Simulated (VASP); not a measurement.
Sc4S3, 7 atoms in the cell. The structure is trigonal, space group P-3m1 (No. 164). The conventional cell has a = 5.671 Å, b = 5.671 Å, c = 4.640 Å, α = 90.00°, β = 90.00°, γ = 120.00°. Within 3.7 Å of Sc (site symmetry 2/m) lie 6 S at 2.83 to 2.85 Å and 8 Sc at 2.84 to 3.66 Å. Sc (site symmetry -3m) has 2 S at 2.32 Å within 3.1 Å. S (site symmetry 3m) has 9 Sc at 2.83 to 3.27 Å and 3 S at 3.27 Å within 3.7 Å. S (site symmetry -3m) has 8 Sc at 2.32 to 2.84 Å within 3.1 Å. The cell was generated, and may not be a known phase.

- Program: VASP 6.6.1
- Task: single point
- Functional: PBE
- Potentials or basis: VASP PAW PBE potentials, release 64 (Sc_sv, S)
- Cutoff: 500 eV
- k mesh: 3 × 3 × 3
- Occupations: gaussian, width 0.2 eV
- Spin: no spin polarisation
- Dipole correction: no
- Further INCAR settings: ALGO = Normal; EDIFF = 1e-06; NBANDS = 40

Potentials or basis: VASP PAW PBE potentials, release 64 (Sc_sv, S).

Command:

```bash
$ cat potpaw_PBE.64/Sc_sv/POTCAR potpaw_PBE.64/S/POTCAR > POTCAR
$ mpirun -np 1 vasp_std > vasp.out
```

Hardware: 1 thread of Intel(R) Xeon(R) Processor (Emerald Rapids) (shared host).

Task: Estimate the wall time of this run.

Result: Wall time 56 s on 1 thread of Intel(R) Xeon(R) Processor (Emerald Rapids), on a shared host, peak memory 0.24 GiB. Counts: scf iterations 15, k points 7.
